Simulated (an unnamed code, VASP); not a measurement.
## Two plane-wave programs on ZrSi2

File INCAR:

```
PREC = Accurate
ENCUT = 500
EDIFF = 1E-6
ISMEAR = 0
SIGMA = 0.15
LREAL = False
LASPH = True
NELM = 120
ALGO = Normal
ISIF = 2
LWAVE = False
LCHARG = False
GGA = PE
NBANDS = 52
GGA_COMPAT = False
```

KPOINTS

```
regular mesh
0
Gamma
  13 13 4
```

File POSCAR:

```
ZrSi2
1.0
   -3.7051806570      0.0000000000      0.0000000000
    0.0000000000      0.0000000000     -3.6790719899
    0.0000000000    -14.7880263475      0.0000000000
Zr Si
4 8
Direct
    0.0000000000      0.2500000000      0.8946665369
    0.5000000000      0.2500000000      0.3946665369
    0.0000000000      0.7500000000      0.1053334631
    0.5000000000      0.7500000000      0.6053334631
    0.0000000000      0.2500000000      0.5530999443
    0.5000000000      0.2500000000      0.0530999443
    0.0000000000      0.7500000000      0.4469000557
    0.5000000000      0.7500000000      0.9469000557
    0.0000000000      0.2500000000      0.2503123054
    0.5000000000      0.2500000000      0.7503123054
    0.0000000000      0.7500000000      0.7496876946
    0.5000000000      0.7500000000      0.2496876946
```

Input for the unnamed code:

```yaml
crystal:
  lattice:
    - [-3.705180657, 0.0, 0.0]
    - [0.0, 0.0, -3.6790719899]
    - [0.0, -14.7880263475, 0.0]
  atoms:
    - { symbol: Zr, position: [0.0, 0.25, 0.8946665369] }
    - { symbol: Zr, position: [0.5, 0.25, 0.3946665369] }
    - { symbol: Zr, position: [0.0, 0.75, 0.1053334631] }
    - { symbol: Zr, position: [0.5, 0.75, 0.6053334631] }
    - { symbol: Si, position: [0.0, 0.25, 0.5530999443] }
    - { symbol: Si, position: [0.5, 0.25, 0.0530999443] }
    - { symbol: Si, position: [0.0, 0.75, 0.4469000557] }
    - { symbol: Si, position: [0.5, 0.75, 0.9469000557] }
    - { symbol: Si, position: [0.0, 0.25, 0.2503123054] }
    - { symbol: Si, position: [0.5, 0.25, 0.7503123054] }
    - { symbol: Si, position: [0.0, 0.75, 0.7496876946] }
    - { symbol: Si, position: [0.5, 0.75, 0.2496876946] }
basis:
  ecutwfc: 420
kpoints:
  mp_grid: { grid: [13, 13, 4] }
hamiltonian:
  xc: pbe
scf:
  occupations: { method: gaussian, width: 0.15 }
output:
  forces: true
  stress: true
  eigenvalues: true
  write_density: true
  write_potential: true
  elf: true
  volumetric_format: npy
```

Alike in both runs: task single point; functional PBE; k mesh 13 × 13 × 4; occupations gaussian, width 0.15 eV; no spin polarisation.

```csv
,VASP,unnamed code
version,VASP 6.6.1,unnamed code
potentials or method,"VASP PAW PBE potentials, release 64 (Zr_sv, Si)","scalar-relativistic, plane waves, PAW"
plane-wave cutoff (eV),500,420
valence electrons in the cell,80,80
```

|  | VASP | unnamed code | unnamed code less VASP |
| --- | --- | --- | --- |
| gap on the k mesh at the Fermi level (eV) | none | none | - |
| pressure (GPa) | 0.0 | 0.0 | -0.03 |
| traceless stress, the component that is largest in VASP (GPa) | 0.06 | 0.05 | -0.001 |
| rms of the force components (eV/Å) | 0.004 | 0.006 | +0.0014 |

Atom by atom the forces differ by 0.004 eV/Å (rms over components). A gap of «none» marks a metal or a gap that the smearing closes.

Time and hardware:

|  | unnamed code | VASP |
| --- | --- | --- |
| wall time | 80 s | not given |
| run on | 2 threads | 1 core |
| processor | Intel Xeon at 2.7 GHz | virtual AMD Turin |
| launch command | `dft run input.yaml --threads 2 --pin off --max-ram 5120MiB --backend cpu --events-out ev --progress --plain --runs-dir out` | `mpirun -np 1 vasp_std > vasp.out` |

Each time is that of a single run on a shared host, so it is rough. A run may also have computed things that aren't shown. The unnamed code was a development build.
